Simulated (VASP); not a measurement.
# LaS3 (P6/mmm) in VASP: further runs

Runs on LaS3. Level: PBE. Tasks: single point, relaxation of cell and atoms.

Program: VASP 6.6.1. These are calculated values, not measurements. Logs are shortened: lines on timing, memory, paths and dates and some standing lists are left out, and cuts for length are marked.

**1. The cell of the first run**

The structure is hexagonal, space group P6/mmm (No. 191). Conventional cell: a = 4.969 Å, b = 4.969 Å, c = 5.157 Å, α = 90.00°, β = 90.00°, γ = 120.00°. Within 3.4 Å of La (site symmetry 6/mmm) lie 2 S at 2.58 Å. Within 3.9 Å of S (site symmetry -6m2) lie 6 S at 2.87 Å and 6 La at 3.86 Å. S (site symmetry 6/mmm) has 2 La at 2.58 Å and 6 S at 2.87 Å within 3.4 Å.

The cell was generated, and may not be a known phase.

**2. Single point, PBE**

The input, INCAR:

```
SYSTEM = LaS3
ALGO = Normal
EDIFF = 1E-6
ENCUT = 520
GGA = PE
ISIF = 2
ISMEAR = 0
LASPH = .TRUE.
LCHARG = .FALSE.
LREAL = .FALSE.
LWAVE = .FALSE.
NBANDS = 22
NELM = 100
PREC = Accurate
SIGMA = 0.1
```

The input, KPOINTS:

```
k-points
0
G
  6 6 4
  0 0 0
```

The input, POSCAR:

```
LaS3
1.0
    4.9687582375     -0.0000000033      0.0000000000
   -2.4843791159      4.3030708606      0.0000000000
    0.0000000000      0.0000000000      5.1569331758
La S
1 3
Direct
    0.0000000000      0.0000000000      0.5000000000
    0.3333333333      0.6666666667      0.0000000000
    0.6666666667      0.3333333333      0.0000000000
    0.0000000000      0.0000000000      0.0000000000
```

Potentials or basis: VASP PAW PBE potentials, release 64 (La, S).

Run with:

```bash
$ cat potpaw_PBE.64/La/POTCAR potpaw_PBE.64/S/POTCAR > POTCAR
$ mpirun -np 1 vasp_std > vasp.out
```

OUTCAR:

```text
SYSTEM = LaS3
   EDIFF = 1E-6
   ENCUT = 520
   GGA = PE
   ISIF = 2
   ISMEAR = 0
   LASPH = .TRUE.
   LREAL = .FALSE.
   NELM = 100
   PREC = Accurate

 ion  position               nearest neighbor table
   1  0.000  0.000  0.500-   4 2.58   4 2.58
   2  0.333  0.667  0.000-
   3  0.667  0.333  0.000-
   4  0.000  0.000  0.000-   1 2.58   1 2.58

  LATTYP: Found a hexagonal cell.
 ALAT       =     4.9687582375
 C/A-ratio  =     1.0378716229

  Lattice vectors:

 A1 = (   4.9687582375,  -0.0000000033,   0.0000000000)
 A2 = (  -2.4843791159,   4.3030708606,   0.0000000000)
 A3 = (   0.0000000000,   0.0000000000,   5.1569331758)

Analysis of symmetry for initial positions (statically):
=====================================================================
 Subroutine PRICEL returns:
 Original cell was already a primitive cell.

 Routine SETGRP: Setting up the symmetry group for a
 hexagonal supercell.

 Subroutine GETGRP returns: Found 24 space group operations
 (whereof 24 operations were pure point group operations)
 out of a pool of 24 trial point group operations.

The static configuration has the point symmetry D_6h.

Analysis of symmetry for dynamics (positions and initial velocities):
=====================================================================
 Subroutine PRICEL returns:
 Original cell was already a primitive cell.

 Routine SETGRP: Setting up the symmetry group for a
 hexagonal supercell.

 Subroutine GETGRP returns: Found 24 space group operations
 (whereof 24 operations were pure point group operations)
 out of a pool of 24 trial point group operations.

The dynamic configuration has the point symmetry D_6h.

 Subroutine INISYM returns: Found 24 space group operations
 (whereof 24 operations are pure point group operations),
 and found     1 'primitive' translations

----------------------------------------------------------------------------------------

                                     Primitive cell

  volume of cell :     110.2600

  direct lattice vectors                    reciprocal lattice vectors
     4.968758238 -0.000000003  0.000000000     0.201257528  0.116196088  0.000000000
    -2.484379116  4.303070861  0.000000000     0.000000000  0.232392176  0.000000000
     0.000000000  0.000000000  5.156933176     0.000000000  0.000000000  0.193913701

  length of vectors
     4.968758238  4.968758238  5.156933176     0.232392176  0.232392176  0.193913701

  position of ions in fractional coordinates (direct lattice)
     0.000000000  0.000000000  0.500000000
     0.333333333  0.666666667  0.000000000
     0.666666667  0.333333333  0.000000000
     0.000000000  0.000000000  0.000000000

  ion indices of the primitive-cell ions
   primitive index   ion index
                 1           1
                 2           2
                 3           3
                 4           4

----------------------------------------------------------------------------------------

 KPOINTS: k-points

Automatic generation of k-mesh.
 Grid dimensions read from file:
 generate k-points for:    6    6    4

 Generating k-lattice:

  Cartesian coordinates                     Fractional coordinates (reciprocal lattice)
     0.033542921  0.019366015  0.000000000     0.166666667  0.000000000  0.000000000
     0.000000000  0.038732029  0.000000000     0.000000000  0.166666667  0.000000000
     0.000000000  0.000000000  0.048478425     0.000000000  0.000000000  0.250000000

  Length of vectors
     0.038732029  0.038732029  0.048478425

  Shift w.r.t. Gamma in fractional coordinates (k-lattice)
     0.000000000  0.000000000  0.000000000

 Subroutine IBZKPT returns following result:
 ===========================================

 Found     21 irreducible k-points:

 Following reciprocal coordinates:
            Coordinates               Weight
  0.000000  0.000000  0.000000      1.000000
  0.166667  0.000000  0.000000      6.000000
  0.333333  0.000000  0.000000      6.000000
  0.500000  0.000000  0.000000      3.000000
  0.166667  0.166667  0.000000      6.000000
  0.333333  0.166667  0.000000     12.000000
[... 13 lines left out ...]
  0.333333  0.166667  0.500000     12.000000
  0.333333  0.333333  0.500000      2.000000
   k-points           NKPTS =     21   k-points in BZ     NKDIM =     21   number of bands    NBANDS=     22
   number of dos      NEDOS =    301   number of ions     NIONS =      4
   total plane-waves  NPLWV =  64000
   dimension x,y,z NGX =    40 NGY =   40 NGZ =   40
   dimension x,y,z NGXF=    80 NGYF=   80 NGZF=   80
   ions per type =               1   3
   NGX,Y,Z   is equivalent  to a cutoff of  13.38, 13.38, 12.89 a.u.
   NGXF,Y,Z  is equivalent  to a cutoff of  26.77, 26.77, 25.79 a.u.
 SYSTEM =  LaS3
   PREC   = accura    normal or accurate (medium, high low for compatibility)
   ISTART =      0    job   : 0-new  1-cont  2-samecut
   ICHARG =      2    charge: 1-file 2-atom 10-const
   ISPIN  =      1    spin polarized calculation?
   LNONCOLLINEAR =      F non collinear calculations
   LSORBIT =      F    spin-orbit coupling
   LASPH  =      T    aspherical Exc in radial PAW
   ENCUT  =  520.0 eV  38.22 Ry    6.18 a.u.   9.24  9.24  9.59*2*pi/ulx,y,z
   NELM   =    100;   NELMIN=  2; NELMDL= -5     # of ELM steps
   EDIFF  = 0.1E-05   stopping-criterion for ELM
   LREAL  =      F    real-space projection
   EDIFFG = 0.1E-04   stopping-criterion for IOM
   NSW    =      0    number of steps for IOM
   IBRION =     -1    ionic relax: 0-MD 1-quasi-New 2-CG
   NFREE  =      0    steps in history (QN), initial steepest desc. (CG)
   ISIF   =      2    stress and relaxation
   ISYM   =      2    0-nonsym 1-usesym 2-fastsym
   POTIM  = 0.5000    time-step for ionic-motion
   TEBEG  =    0.0;   TEEND  =   0.0 temperature during run
   PSTRESS=    0.0 pullay stress
   NELECT =      29.0000    total number of electrons
   NUPDOWN=      -1.0000    fix difference up-down
   EMIN   =  10.00;   EMAX   =-10.00  energy-range for DOS
   EFERMI =   0.00;   METHOD = LEGACY
   ISMEAR =     0;   SIGMA  =   0.10  broadening in eV -4-tet -1-fermi 0-gaus
   EFERMI_NEDOS =   21; number of points for ismear=-14 and -15
   IALGO  =     38    algorithm
   IMIX   =      4    mixing-type and parameters
     AMIX     =   0.40;   BMIX     =  1.00
     AMIX_MAG =   1.60;   BMIX_MAG =  1.00
  volume/ion in A,a.u.               =      27.56       186.02
  Fermi-wavevector in a.u.,A,eV,Ry     =   1.048902  1.982137 14.969065  1.100195
  Thomas-Fermi vector in A             =   2.183843
   LORBIT       =      0    0 simple, 1 ext, 2 COOP (PROOUT), +10 PAW based schemes
   GGA     = PE    functional components
   LHFCALC =     F    Hartree Fock is set to
   AEXX    =    0.0000 exact exchange contribution
   IVDW    =     0    specifies the selected vdW correction
   LEPSILON=     F    determine dielectric tensor
   LRPA    =     F    only Hartree local field effects (RPA)
 non-spin polarized calculation
 Gauss-broadening in eV      SIGMA  =   0.10
  energy-cutoff  :      520.00
  volume of cell :      110.26
 maximum number of plane-waves:      3007
 NGX is ok and might be reduce to    40

 number of electron      28.9999999 magnetization

 Free energy of the ion-electron system (eV)
  ---------------------------------------------------
  ext. energy  EPLUGINS =         0.00000000
  ---------------------------------------------------
  free energy    TOTEN  =       -17.49479032 eV

  energy without entropy =      -17.47325801  energy(sigma->0) =      -17.48402416

 E-fermi :   5.4254     XC(G=0):  -8.9059

 val. band max:        5.4182163291   @ k =   0.3333   0.1667   0.0000
 cond. band min:       5.4546031238   @ k =   0.3333   0.1667   0.5000
 fundamental gap:      0.0363867947
 Fermi energy:         5.4254156304

 k-point     1 :       0.0000    0.0000    0.0000
  band No.  band energies     occupation
      1     -28.2080      2.00000
      2     -12.1810      2.00000
      3     -11.9740      2.00000
      4     -11.9740      2.00000
      5      -9.2137      2.00000
      6      -6.0673      2.00000
[... 14 lines left out ...]
     21       6.8262      0.00000
     22       6.9370      0.00000

 k-point     2 :       0.1667    0.0000    0.0000
  band No.  band energies     occupation
      1     -28.2072      2.00000
      2     -12.1784      2.00000
      3     -11.9934      2.00000
      4     -11.9780      2.00000
      5      -9.0438      2.00000
      6      -6.2670      2.00000
[... 14 lines left out ...]
     21       6.8556      0.00000
     22       6.8593      0.00000

 k-point     3 :       0.3333    0.0000    0.0000
  band No.  band energies     occupation
      1     -28.2058      2.00000
      2     -12.1732      2.00000
      3     -12.0310      2.00000
      4     -11.9861      2.00000
      5      -8.5674      2.00000
      6      -6.8526      2.00000
[... 14 lines left out ...]
     21       6.8864      0.00000
     22       6.9402      0.00000

 k-point     4 :       0.5000    0.0000    0.0000
  band No.  band energies     occupation
      1     -28.2051      2.00000
      2     -12.1705      2.00000
      3     -12.0491      2.00000
      4     -11.9901      2.00000
      5      -8.0632      2.00000
      6      -7.4493      2.00000
[... 14 lines left out ...]
     21       6.8943      0.00000
     22       6.9573      0.00000

 k-point     5 :       0.1667    0.1667    0.0000
  band No.  band energies     occupation
      1     -28.2062      2.00000
      2     -12.1745      2.00000
      3     -12.0181      2.00000
      4     -11.9877      2.00000
      5      -8.7198      2.00000
      6      -6.5908      2.00000
[... 14 lines left out ...]
     21       6.7984      0.00000
     22       6.9144      0.00000

 k-point     6 :       0.3333    0.1667    0.0000
  band No.  band energies     occupation
      1     -28.2051      2.00000
      2     -12.1705      2.00000
      3     -12.0393      2.00000
      4     -12.0001      2.00000
      5      -8.1621      2.00000
      6      -7.1542      2.00000
[... 14 lines left out ...]
     21       6.8838      0.00000
     22       6.9734      0.00000

 k-point     7 :       0.3333    0.3333    0.0000
  band No.  band energies     occupation
      1     -28.2047      2.00000
      2     -12.1692      2.00000
      3     -12.0252      2.00000
      4     -12.0252      2.00000
      5      -7.8460      2.00000
      6      -7.0513      2.00000
[... 249 lines left out ...]
      6      -6.3665      2.00000
[... 14 lines left out ...]
     21       6.8984      0.00000
     22       7.0327      0.00000

 k-point    18 :       0.5000    0.0000    0.5000
  band No.  band energies     occupation
      1     -28.2000      2.00000
      2     -12.6611      2.00000
      3     -12.0275      2.00000
      4     -11.9804      2.00000
      5      -7.4987      2.00000
      6      -6.9721      2.00000
[... 14 lines left out ...]
     21       6.8587      0.00000
     22       7.0079      0.00000

 k-point    19 :       0.1667    0.1667    0.5000
  band No.  band energies     occupation
      1     -28.2011      2.00000
      2     -12.6858      2.00000
      3     -12.0014      2.00000
      4     -11.9777      2.00000
      5      -8.0563      2.00000
      6      -6.0667      2.00000
[... 14 lines left out ...]
     21       6.9287      0.00000
     22       7.1324      0.00000

 k-point    20 :       0.3333    0.1667    0.5000
  band No.  band energies     occupation
      1     -28.2000      2.00000
      2     -12.6614      2.00000
      3     -12.0196      2.00000
      4     -11.9885      2.00000
      5      -7.5756      2.00000
      6      -6.7204      2.00000
[... 14 lines left out ...]
     21       6.8859      0.00000
     22       6.9768      0.00000

 k-point    21 :       0.3333    0.3333    0.5000
  band No.  band energies     occupation
      1     -28.1997      2.00000
      2     -12.6535      2.00000
      3     -12.0089      2.00000
      4     -12.0089      2.00000
      5      -7.0767      2.00000
      6      -7.0767      2.00000
[... 14 lines left out ...]
     21       6.8938      0.00000
     22       6.8938      0.00000

------------------------ aborting loop because EDIFF is reached ----------------------------------------

  FORCE on cell =-STRESS in cart. coord.  units (eV):
  Direction    XX          YY          ZZ          XY          YZ          ZX
  --------------------------------------------------------------------------------------
  -------------------------------------------------------------------------------------
  Total        0.0669031      0.0669031     -0.1214113     -0.0000000      0.0000000      0.0000000
  in kB        0.9721630      0.9721630     -1.7642159     -0.0000000      0.0000000      0.0000000
  external PRESSURE =       0.0600367 kB  Pullay stress =       0.0000000 kB

 VOLUME and BASIS-vectors are now :
 -----------------------------------------------------------------------------
  energy-cutoff  :      520.00
  volume of cell :      110.26
      direct lattice vectors                 reciprocal lattice vectors
     4.968758238 -0.000000003  0.000000000     0.201257528  0.116196088  0.000000000
    -2.484379116  4.303070861  0.000000000     0.000000000  0.232392176  0.000000000
     0.000000000  0.000000000  5.156933176     0.000000000  0.000000000  0.193913701

 POSITION                                       TOTAL-FORCE (eV/Angst)
 -----------------------------------------------------------------------------------
      0.00000      0.00000      2.57847        -0.000000      0.000000      0.000000
      0.00000      2.86871      0.00000         0.000000      0.000000     -0.000000
      2.48438      1.43436      0.00000         0.000000     -0.000000      0.000000
      0.00000      0.00000      0.00000        -0.000000      0.000000      0.000000
 -----------------------------------------------------------------------------------
    total drift:                                0.000000     -0.000000      0.000000

  FREE ENERGIE OF THE ION-ELECTRON SYSTEM (eV)
  ---------------------------------------------------
  free  energy   TOTEN  =       -17.4947903173 eV

  energy  without entropy=      -17.4732580104  energy(sigma->0) =      -17.48402416
```

It took 71 s on 1 thread of Oxide Virtual Turin-like, shared host; peak memory 0.23 GiB.

What came out:

```yaml
Free_energy: -17.4948 eV
Pressure: 0.0 GPa
Band_gap_on_the_k_mesh: zero (an odd number of electrons rules out a gap without spin polarisation)
```

Stress tensor (GPa, compression positive):
```
 0.10  0.00  0.00
 0.00  0.10  0.00
 0.00  0.00 -0.18
```

Levels at points of the mesh, in eV from the Fermi level:
```csv
k point,band 13,band 14,band 15,band 16,band 17,band 18
"(0.00, 0.00, 0.00)",-1.40,-1.01,-0.52,1.21,1.21,1.21
"(0.50, 0.00, 0.00)",-1.55,-0.34,-0.06,0.24,0.43,0.87
"(0.00, 0.00, 0.50)",-3.52,-1.33,0.94,0.94,1.35,1.36
"(0.50, 0.00, 0.50)",-2.29,-0.46,0.04,0.26,1.24,1.31
```

Caveat: spin-orbit coupling is left out, which moves the levels of the heavy elements; an odd number of electrons without spin polarisation forces a metal; a magnetic or distorted state may lie lower.

[end of part 1 of 2]

The gap in the log of VASP goes by the Fermi energy; the results here count the filled bands.